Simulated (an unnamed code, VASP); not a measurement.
Y2AlN3 in VASP and in the unnamed code

```xyz
6
Lattice="5.5898 0.0000 0.0000 -2.7949 4.8409 0.0000 0.0000 0.0000 3.2136" Properties=species:S:1:pos:R:3 pbc="T T T"
Y     0.0000    3.2273    0.2724
Y     2.7949    1.6136    2.9412
Al    0.0000    0.0000    1.6068
N     1.8535    0.0000    1.6068
N    -0.9268    1.6052    1.6068
N     1.8682    3.2357    1.6068
```

Alike in both runs: functional PBE; k mesh 3 × 3 × 4; occupations gaussian, width 0.1 eV; no spin polarisation.

The unnamed code relaxed the structure, and its values are those at the end. VASP's run is a single point on that final structure, the one shown.

|  | VASP | unnamed code |
| --- | --- | --- |
| version | VASP 6.6.1 | unnamed code |
| potentials or method | VASP PAW PBE potentials, release 64 (Y_sv, Al, N) | scalar-relativistic, plane waves, PAW |
| plane-wave cutoff (eV) | 520 | 420 |
| valence electrons in the cell | 40 | 40 |

```tsv
	VASP	unnamed code	unnamed code less VASP
gap on the k mesh at the Fermi level (eV)	1.73	1.74	+0.011
least direct gap on the mesh (eV)	1.96	1.97	+0.007
pressure (GPa)	-0.4	-0.2	+0.15
rms of the force components (eV/Å)	0.011	0.011	+0.0001
```

The k mesh is coarse, so the values compare programs but aren't converged.

How long it took:

- unnamed code: 27 s of wall time on 1 thread of an Intel Xeon Platinum 8488C (Sapphire Rapids), started by `dft run input.yaml --threads 1 --pin off --max-ram 2560MiB --backend cpu --events-out ev --progress --plain --runs-dir out`.

Each run was timed once on a shared host, so it is rough. The unnamed code's time covers its whole relaxation, of 8 steps. The unnamed code was a development build.
